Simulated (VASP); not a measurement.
Here is a VASP 6.6.1 calculation.

File INCAR:

```
  PREC = Accurate
  ENCUT = 520
  EDIFF = 1E-6
  ISMEAR = -1
  SIGMA = 0.01
  LREAL = Auto
  LASPH = T
  NELM = 120
  ALGO = Normal
  ISIF = 2
  LWAVE = F
  LCHARG = F
  GGA = CA
  NBANDS = 89
  GGA_COMPAT = F
```

KPOINTS

```
Automatic mesh
0
Gamma
  1 1 1
  0.25 0.25 0.25
```

File POSCAR:

```
B16N16O
1.0
   -3.6241103800      3.6241103800     -3.6241103800
    3.6241103800      3.6241103800      3.6241103800
    3.6241103800     -3.6241103800     -3.6241103800
B N O
16 16 1
Direct
    0.0097984400      0.0007853000     -0.0002972600
    0.0098001800      0.2561056800      0.7443838800
   -0.0096551300      0.4910576200      0.4899761600
   -0.0096569400      0.7463772900      0.2346542700
    0.2441887200     -0.0120073200      0.7315907700
    0.2449944600      0.2432150600      0.4795425900
    0.2323699500      0.5193804800      0.2629771800
    0.2449942200      0.7359462600     -0.0131869100
    0.5000719100      0.0056103400      0.4923894200
    0.5000733100      0.2127996000      0.2165265900
    0.5000732800      0.4729302900     -0.0436035400
    0.5000715000      0.7487914500      0.7492067600
    0.7551474100     -0.0089778200      0.2418904100
    0.7559537600      0.2438742400     -0.0125277100
    0.7551474700      0.4982919300      0.7346186000
    0.7677703800      0.7870827200      0.5306794800
    0.0000693900     -0.0049373000      0.2386605700
    0.0162266900      0.2567984000      0.0003969000
    0.0000711400      0.4950634300      0.7386615500
   -0.0160870500      0.7406415100      0.4842399300
    0.2443511200     -0.0257485200     -0.0215034500
    0.2443515000      0.2348986700      0.7178481900
    0.2397424300      0.5006174700      0.4993994300
    0.2397423200      0.7558020600      0.2442152200
    0.5000712400     -0.0041643000      0.7394342100
    0.5000714900      0.2508574400      0.4801157400
    0.5000740600      0.4113658100      0.1549622500
    0.5000716500      0.7365197600     -0.0055449300
    0.7604006700      0.0161311100      0.5045440900
    0.7557932100      0.2299709300      0.2342171100
    0.7557927900      0.4906190600     -0.0264324400
    0.7603999900      0.7609458100      0.7597276900
    0.5000662300      0.5919894900      0.3355883600
```

Potentials or basis: VASP PAW LDA potentials, release 64 (B, N, O).

The run is started by

```console
$ cat potpaw_LDA.64/B/POTCAR potpaw_LDA.64/N/POTCAR potpaw_LDA.64/O/POTCAR > POTCAR
$ mpirun -np 1 vasp_std > vasp.out
```

(1) Estimate the pressure.

(2) Estimate the band gap on the k mesh.

## Answers

(1) 6.9 GPa.

(2) 4.75 eV.

Caveat: the k points lie up to 1.23 Å⁻¹ apart.

Run time: the LDA single point behind this (33 atoms in its input) needed 56 s of wall time on one MPI rank of Intel Xeon (Emerald Rapids). The host was shared with other jobs, which can slow a run.
